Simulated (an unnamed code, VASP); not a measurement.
## One calculation of Zr3W4Se, two programs

```xyz
8
Lattice="3.2473 0.0000 0.0000 0.0000 3.2473 0.0000 0.0000 0.0000 14.0885" Properties=species:S:1:pos:R:3 pbc="T T T"
Zr    0.0000    0.0000    7.0442
Zr    1.6237    1.6237   12.1799
Zr    1.6237    1.6237    1.9086
W     0.0000    0.0000    3.8002
W     1.6237    1.6237    5.2320
W     1.6237    1.6237    8.8565
W     0.0000    0.0000   10.2883
Se    0.0000    0.0000    0.0000
```

Alike in both runs: functional PBE; k mesh 10 × 10 × 4; occupations gaussian, width 0.1 eV; no spin polarisation.

The unnamed code relaxed the structure, and its values are those at the end. VASP's run is a single point on that final structure, the one shown.

|  | VASP | unnamed code |
| --- | --- | --- |
| version | VASP 6.6.1 | unnamed code |
| potentials or method | VASP PAW PBE potentials, release 64 (Zr_sv, W_sv, Se) | scalar-relativistic, plane waves, PAW |
| plane-wave cutoff (eV) | 520 | 420 |
| valence electrons in the cell | 98 | 108 |

The unnamed code gave:

* gap on the k mesh at the Fermi level (eV): none
* pressure (GPa): 0.0
* rms of the force components (eV/Å): 0.002

Problem. Which values does VASP return?

Solution. gap on the k mesh at the Fermi level (eV): none; pressure (GPa): 0.2; rms of the force components (eV/Å): 0.011.

A gap of «none» marks a metal or a gap that the smearing closes. VASP's potentials hold 98 valence electrons a cell and the unnamed code's 108, so a difference there can come from the potentials and not from the codes.

Spin-orbit coupling is off throughout.

Time and hardware:

|  | unnamed code | VASP |
| --- | --- | --- |
| wall time | 103 s | not given |
| run on | 1 thread | 1 core |
| processor | Intel Xeon 6975P-C (Granite Rapids) | Intel Xeon 6975P-C (Granite Rapids) |
| launch command | `dft run input.yaml --threads 1 --pin off --max-ram 2560MiB --backend cpu --events-out ev --progress --plain --runs-dir out` | `mpirun -np 1 vasp_std > vasp.out` |

Each run was timed once on a shared host, so it is rough. The unnamed code's time covers its whole relaxation, of 5 steps. The unnamed code was a development build. These times show the scale of the cost.
